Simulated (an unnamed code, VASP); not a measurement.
TePb in VASP and in the unnamed code

```
Pb Te
1.0
     0.00000    3.23516    3.27123
     3.23516    0.00000    3.27123
     3.23516    3.23516    0.00000
Pb Te
1 1
Direct
  0.00000 0.00000 0.00000
  0.50000 0.50000 0.50000
```

Change from the starting cell: epitaxial_xy strain -1.0%.

Alike in both runs: task single point; functional r2SCAN; k mesh 8 × 8 × 8; no spin polarisation.

|  | VASP | unnamed code |
| --- | --- | --- |
| version | VASP 6.6.1 | unnamed code |
| potentials or method | VASP PAW PBE potentials, release 64 (Pb_d, Te) | plane waves, PAW |
| plane-wave cutoff (eV) | 550 | 500 |
| occupations | gaussian, width 0.01 eV | fixed |
| valence electrons in the cell | 20 | 30 |

VASP gave:

- gap on the k mesh at the Fermi level (eV): 1.05
- pressure (GPa): 0.8
- traceless stress, the component that is largest in VASP (GPa): -0.85

Estimate the unnamed code's values.

gap on the k mesh at the Fermi level (eV): 1.04; pressure (GPa): 0.8; traceless stress, the component that is largest in VASP (GPa): -0.85.

VASP's potentials were made for PBE, not for r2SCAN. VASP's potentials hold 20 valence electrons a cell and the unnamed code's 30, so a difference there can come from the potentials and not from the codes.

Spin-orbit coupling is off throughout.

Cost of the runs:

|  | VASP | unnamed code |
| --- | --- | --- |
| wall time | not given | 6.3 s |
| run on | 1 core | 2 threads |
| processor | Intel Xeon 8259CL | AMD EPYC 7R13 (Zen 3) |
| launch command | `mpirun -np 1 vasp_std > vasp.out` | `dft run input.yaml --threads 2 --pin off --max-ram 29491MiB --backend cpu --events-out ev --progress --plain --runs-dir out` |

Each run was timed once on a shared host, so it is rough. A run may also have computed things that aren't shown. The unnamed code was a development build. These times show the scale of the cost.
